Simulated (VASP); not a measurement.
# Mo (Im-3m) in VASP: single point with PBE

Aim: the single point of Mo with PBE.

Program: VASP 6.6.1. These are calculated values, not measurements. Logs are shortened: lines on timing, memory, paths and dates and some standing lists are left out, and cuts for length are marked.

## Step 1: The cell of the first run

It takes space group Im-3m (No. 229, cubic). The conventional cell has a = 3.160 Å, b = 3.160 Å, c = 3.160 Å, α = 90.00°, β = 90.00°, γ = 90.00°. Within 3.6 Å of Mo (site symmetry m-3m) lie 14 Mo at 2.74 to 3.16 Å.

## Step 2: Single point, PBE

The input, INCAR:

```
SYSTEM = Mo
ALGO = Normal ; EDIFF = 1E-6
ENCUT = 500 ; GGA = PE
GGA_COMPAT = .FALSE. ; ISIF = 2
ISMEAR = 0 ; LASPH = .TRUE.
LCHARG = .FALSE. ; LREAL = .FALSE.
LWAVE = .FALSE. ; NBANDS = 13
NELM = 120 ; PREC = Accurate
SIGMA = 0.1
```

The input, KPOINTS:

```
k-points
0
G
  18 18 18
  0 0 0
```

The input, POSCAR:

```
Mo
1.0
   -1.5802308366      1.5802308366      1.5802308366
    1.5802308366     -1.5802308366      1.5802308366
    1.5802308366      1.5802308366     -1.5802308366
Mo
1
Direct
    0.0000000000      0.0000000000      0.0000000000
```

Potentials or basis: VASP PAW PBE potentials, release 64 (Mo_sv).

Run with:

```bash
$ cat potpaw_PBE.64/Mo_sv/POTCAR > POTCAR
$ mpirun -np 1 vasp_std > vasp.out
```

OUTCAR:

```text
SYSTEM = Mo
   EDIFF = 1E-6
   ENCUT = 500
   GGA = PE
   ISIF = 2
   ISMEAR = 0
   LASPH = .TRUE.
   LREAL = .FALSE.
   NELM = 120
   PREC = Accurate

 ion  position               nearest neighbor table
   1  0.000  0.000  0.000-

  LATTYP: Found a body centered cubic cell.
 ALAT       =     3.1604616732

  Lattice vectors:

 A1 = (  -1.5802308366,   1.5802308366,   1.5802308366)
 A2 = (   1.5802308366,  -1.5802308366,   1.5802308366)
 A3 = (   1.5802308366,   1.5802308366,  -1.5802308366)

Analysis of symmetry for initial positions (statically):
=====================================================================
 Subroutine PRICEL returns:
 Original cell was already a primitive cell.

 Routine SETGRP: Setting up the symmetry group for a
 body centered cubic supercell.

 Subroutine GETGRP returns: Found 48 space group operations
 (whereof 48 operations were pure point group operations)
 out of a pool of 48 trial point group operations.

The static configuration has the point symmetry O_h .

Analysis of symmetry for dynamics (positions and initial velocities):
=====================================================================
 Subroutine PRICEL returns:
 Original cell was already a primitive cell.

 Routine SETGRP: Setting up the symmetry group for a
 body centered cubic supercell.

 Subroutine GETGRP returns: Found 48 space group operations
 (whereof 48 operations were pure point group operations)
 out of a pool of 48 trial point group operations.

The dynamic configuration has the point symmetry O_h .

 Subroutine INISYM returns: Found 48 space group operations
 (whereof 48 operations are pure point group operations),
 and found     1 'primitive' translations

----------------------------------------------------------------------------------------

                                     Primitive cell

  volume of cell :      15.7842

  direct lattice vectors                    reciprocal lattice vectors
    -1.580230837  1.580230837  1.580230837     0.000000000  0.316409469  0.316409469
     1.580230837 -1.580230837  1.580230837     0.316409469  0.000000000  0.316409469
     1.580230837  1.580230837 -1.580230837     0.316409469  0.316409469  0.000000000

  length of vectors
     2.737040097  2.737040097  2.737040097     0.447470562  0.447470562  0.447470562

  position of ions in fractional coordinates (direct lattice)
     0.000000000  0.000000000  0.000000000

  ion indices of the primitive-cell ions
   primitive index   ion index
                 1           1

----------------------------------------------------------------------------------------

 KPOINTS: k-points

Automatic generation of k-mesh.
 Grid dimensions read from file:
 generate k-points for:   18   18   18

 Generating k-lattice:

  Cartesian coordinates                     Fractional coordinates (reciprocal lattice)
     0.000000000  0.017578304  0.017578304     0.055555556  0.000000000  0.000000000
     0.017578304  0.000000000  0.017578304     0.000000000  0.055555556  0.000000000
     0.017578304  0.017578304  0.000000000     0.000000000  0.000000000  0.055555556

  Length of vectors
     0.024859476  0.024859476  0.024859476

  Shift w.r.t. Gamma in fractional coordinates (k-lattice)
     0.000000000  0.000000000  0.000000000

 Subroutine IBZKPT returns following result:
 ===========================================

 Found    195 irreducible k-points:

 Following reciprocal coordinates:
            Coordinates               Weight
  0.000000  0.000000  0.000000      1.000000
  0.055556  0.000000  0.000000     12.000000
  0.111111  0.000000  0.000000     12.000000
  0.166667  0.000000  0.000000     12.000000
  0.222222  0.000000  0.000000     12.000000
  0.277778  0.000000  0.000000     12.000000
[... 16 lines left out ...]
  0.333333  0.111111  0.000000     48.000000
  0.388889  0.111111 -0.000000     48.000000
 [... further k-points ...]
   k-points           NKPTS =    195   k-points in BZ     NKDIM =    195   number of bands    NBANDS=     13
   number of dos      NEDOS =    301   number of ions     NIONS =      1
   total plane-waves  NPLWV =   8000
   dimension x,y,z NGX =    20 NGY =   20 NGZ =   20
   dimension x,y,z NGXF=    40 NGYF=   40 NGZF=   40
   ions per type =               1
   NGX,Y,Z   is equivalent  to a cutoff of  12.15, 12.15, 12.15 a.u.
   NGXF,Y,Z  is equivalent  to a cutoff of  24.30, 24.30, 24.30 a.u.
 SYSTEM =  Mo
   PREC   = accura    normal or accurate (medium, high low for compatibility)
   ISTART =      0    job   : 0-new  1-cont  2-samecut
   ICHARG =      2    charge: 1-file 2-atom 10-const
   ISPIN  =      1    spin polarized calculation?
   LNONCOLLINEAR =      F non collinear calculations
   LSORBIT =      F    spin-orbit coupling
   LASPH  =      T    aspherical Exc in radial PAW
   ENCUT  =  500.0 eV  36.75 Ry    6.06 a.u.   4.99  4.99  4.99*2*pi/ulx,y,z
   NELM   =    120;   NELMIN=  2; NELMDL= -5     # of ELM steps
   EDIFF  = 0.1E-05   stopping-criterion for ELM
   LREAL  =      F    real-space projection
   EDIFFG = 0.1E-04   stopping-criterion for IOM
   NSW    =      0    number of steps for IOM
   IBRION =     -1    ionic relax: 0-MD 1-quasi-New 2-CG
   NFREE  =      0    steps in history (QN), initial steepest desc. (CG)
   ISIF   =      2    stress and relaxation
   ISYM   =      2    0-nonsym 1-usesym 2-fastsym
   POTIM  = 0.5000    time-step for ionic-motion
   TEBEG  =    0.0;   TEEND  =   0.0 temperature during run
   PSTRESS=    0.0 pullay stress
   NELECT =      14.0000    total number of electrons
   NUPDOWN=      -1.0000    fix difference up-down
   EMIN   =  10.00;   EMAX   =-10.00  energy-range for DOS
   EFERMI =   0.00;   METHOD = LEGACY
   ISMEAR =     0;   SIGMA  =   0.10  broadening in eV -4-tet -1-fermi 0-gaus
   EFERMI_NEDOS =   21; number of points for ismear=-14 and -15
   IALGO  =     38    algorithm
   IMIX   =      4    mixing-type and parameters
     AMIX     =   0.40;   BMIX     =  1.00
     AMIX_MAG =   1.60;   BMIX_MAG =  1.00
  volume/ion in A,a.u.               =      15.78       106.52
  Fermi-wavevector in a.u.,A,eV,Ry     =   1.572933  2.972413 33.662436  2.474119
  Thomas-Fermi vector in A             =   2.674293
   LORBIT       =      0    0 simple, 1 ext, 2 COOP (PROOUT), +10 PAW based schemes
   GGA     = PE    functional components
   LHFCALC =     F    Hartree Fock is set to
   AEXX    =    0.0000 exact exchange contribution
   IVDW    =     0    specifies the selected vdW correction
   LEPSILON=     F    determine dielectric tensor
   LRPA    =     F    only Hartree local field effects (RPA)
 non-spin polarized calculation
 Gauss-broadening in eV      SIGMA  =   0.10
  energy-cutoff  :      500.00
  volume of cell :       15.78
 maximum number of plane-waves:       418
   NGX =  9   NGY =  9   NGZ =  9

 number of electron      14.0000004 magnetization

 Free energy of the ion-electron system (eV)
  ---------------------------------------------------
  ext. energy  EPLUGINS =         0.00000000
  ---------------------------------------------------
  free energy    TOTEN  =       -10.93494570 eV

  energy without entropy =      -10.93229334  energy(sigma->0) =      -10.93361952

 E-fermi :  12.4553     XC(G=0): -13.3358

 val. band max:       12.4357465618   @ k =   0.3889   0.1111  -0.0000
 cond. band min:      12.4590940141   @ k =  -0.3889   0.4444   0.2778
 fundamental gap:      0.0233474523
 Fermi energy:        12.4553382546

 k-point     1 :       0.0000    0.0000    0.0000
  band No.  band energies     occupation
      1     -48.8420      2.00000
      2     -22.1303      2.00000
      3     -22.1303      2.00000
      4     -22.1303      2.00000
      5       5.2342      2.00000
      6      11.0924      2.00000
      7      11.0924      2.00000
      8      11.0924      2.00000
      9      14.0823      0.00000
     10      14.0823      0.00000
     11      27.2550      0.00000
     12      27.2550      0.00000
     13      27.2550      0.00000

 k-point     2 :       0.0556    0.0000    0.0000
  band No.  band energies     occupation
      1     -48.8345      2.00000
      2     -22.1742      2.00000
      3     -22.1439      2.00000
      4     -22.1306      2.00000
      5       5.3700      2.00000
      6      11.0159      2.00000
      7      11.0803      2.00000
      8      11.2190      2.00000
      9      13.9685      0.00000
     10      14.0842      0.00000
     11      27.3569      0.00000
     12      27.4833      0.00000
     13      27.5212      0.00000

 k-point     3 :       0.1111    0.0000    0.0000
  band No.  band energies     occupation
      1     -48.8128      2.00000
      2     -22.2992      2.00000
      3     -22.1827      2.00000
      4     -22.1315      2.00000
      5       5.7577      2.00000
      6      10.8035      2.00000
      7      11.0267      2.00000
      8      11.5936      2.00000
      9      13.7172      0.00000
     10      14.0950      0.00000
     11      27.5994      0.00000
     12      28.1487      0.00000
     13      28.1807      0.00000
[... 305 lines left out ...]
 k-point    23 :       0.3333    0.1111    0.0000
  band No.  band energies     occupation
      1     -48.6086      2.00000
      2     -23.3093      2.00000
      3     -22.5562      2.00000
      4     -22.1982      2.00000
      5       7.7118      2.00000
      6       9.3625      2.00000
      7      11.8100      2.00000
      8      13.8630      0.00000
      9      14.8541      0.00000
     10      16.8914      0.00000
     11      24.9987      0.00000
     12      25.8353      0.00000
     13      30.2213      0.00000

 k-point    24 :       0.3889    0.1111   -0.0000
  band No.  band energies     occupation
      1     -48.5875      2.00000
      2     -23.4037      2.00000
      3     -22.6014      2.00000
      4     -22.2001      2.00000
      5       7.5799      2.00000
      6       9.2367      2.00000
      7      12.4357      1.21827
      8      13.9824      0.00000
      9      15.1009      0.00000
     10      17.7568      0.00000
     11      24.0213      0.00000
     12      25.1822      0.00000
     13      29.3151      0.00000

 [... further k-points ...]

------------------------ aborting loop because EDIFF is reached ----------------------------------------

  FORCE on cell =-STRESS in cart. coord.  units (eV):
  Direction    XX          YY          ZZ          XY          YZ          ZX
  --------------------------------------------------------------------------------------
  -------------------------------------------------------------------------------------
  Total        0.0520578      0.0520578      0.0520578      0.0000000      0.0000000     -0.0000000
  in kB        5.2841420      5.2841420      5.2841420      0.0000000      0.0000000     -0.0000000
  external PRESSURE =       5.2841420 kB  Pullay stress =       0.0000000 kB

 VOLUME and BASIS-vectors are now :
 -----------------------------------------------------------------------------
  energy-cutoff  :      500.00
  volume of cell :       15.78
      direct lattice vectors                 reciprocal lattice vectors
    -1.580230837  1.580230837  1.580230837     0.000000000  0.316409469  0.316409469
     1.580230837 -1.580230837  1.580230837     0.316409469  0.000000000  0.316409469
     1.580230837  1.580230837 -1.580230837     0.316409469  0.316409469  0.000000000

 POSITION                                       TOTAL-FORCE (eV/Angst)
 -----------------------------------------------------------------------------------
      0.00000      0.00000      0.00000        -0.000000      0.000000      0.000000
 -----------------------------------------------------------------------------------
    total drift:                                0.000000     -0.000000     -0.000000

  FREE ENERGIE OF THE ION-ELECTRON SYSTEM (eV)
  ---------------------------------------------------
  free  energy   TOTEN  =       -10.9349456960 eV

  energy  without entropy=      -10.9322933357  energy(sigma->0) =      -10.93361952
```

It took 21 s on 1 thread of Intel Xeon 8481C, shared host; peak memory 0.15 GiB.

Results:

```yaml
Free_energy: -10.9349 eV
Pressure: 0.5 GPa
Band_gap_on_the_k_mesh: zero (bands 7 and 8 overlap by 5.27 eV)
```

The gap in the log of VASP goes by the Fermi energy; the results here count the filled bands.